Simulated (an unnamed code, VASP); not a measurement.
Os: VASP beside the unnamed code

```
Os
1.0
     0.00000    1.90192    1.90192
     1.90192    0.00000    1.90192
     1.90192    1.90192    0.00000
Os
1
Direct
  0.00000 0.00000 0.00000
```

Alike in both runs: functional LDA; k mesh 14 × 14 × 14; occupations fermi-dirac, width 0.1 eV; no spin polarisation.

The unnamed code relaxed the structure, and its values are those at the end. VASP's run is a single point on that final structure, the one shown.

|  | VASP | unnamed code |
| --- | --- | --- |
| version | VASP 6.6.1 | unnamed code |
| potentials or method | VASP PAW LDA potentials, release 64 (Os_sv_GW), cutoff 500 eV | plane waves (420 eV) with PAW, scalar-relativistic |
| valence electrons in the cell | 16 | 16 |

VASP gave:

- pressure (GPa): -0.7

Task: Which values does the unnamed code return?

Result: Pressure (GPa): 0.0.

LDA's correlation is that of Perdew and Zunger in VASP and of Perdew and Wang (1992) in the unnamed code.

Neither program's run includes spin-orbit coupling.

Run times:

- unnamed code: 2.5 s of wall time on 2 threads of an Arm Neoverse V1.

Each time is that of a single run on a shared host, so it is rough. The unnamed code's time covers its whole relaxation, of 5 steps. The unnamed code was a development build. These times show the scale of the cost.
